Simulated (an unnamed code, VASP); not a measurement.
# SiC in VASP and in the unnamed code

```
CELL_PARAMETERS angstrom
3.13734 0.00000 0.00000
-1.56867 2.71701 0.00000
0.00000 0.00000 4.93272
ATOMIC_POSITIONS crystal
Si 0.33333 0.66667 0.25000
Si 0.66667 0.33333 0.75000
C 0.66667 0.33333 0.25000
C 0.33333 0.66667 0.75000
```

Alike in both runs: task single point; functional HSE06; k mesh 6 × 6 × 2; occupations fermi-dirac, width 0.02 eV; no spin polarisation.

|  | VASP | unnamed code |
| --- | --- | --- |
| version | VASP 6.6.1 | unnamed code |
| potentials or method | VASP PAW PBE potentials, release 64 (Si, C) | plane waves, PAW |
| plane-wave cutoff (eV) | 520 | 420 |
| valence electrons in the cell | 16 | 16 |

```tsv
	VASP	unnamed code	unnamed code less VASP
pressure (GPa)	-1.5	-1.0	+0.45
traceless stress, the component that is largest in VASP (GPa)	1.41	1.09	-0.322
```

The functional is the same, so the differences come from potentials, cutoffs and numerics. The unnamed code's warnings: stress exchange threshold loose, stress scf threshold loose.

The k mesh is coarse, so the values compare programs but aren't converged.

Run times:

- unnamed code: 7.7 s of wall time on 4 threads of an Arm Neoverse N1, started by `dft run input.yaml --threads 4 --pin off --max-ram 3686MiB --backend cpu --events-out ev --progress --plain --runs-dir out`.

Each time is that of a single run on a shared host, so it is rough. A time includes anything else that the run computed. The unnamed code was a development build.
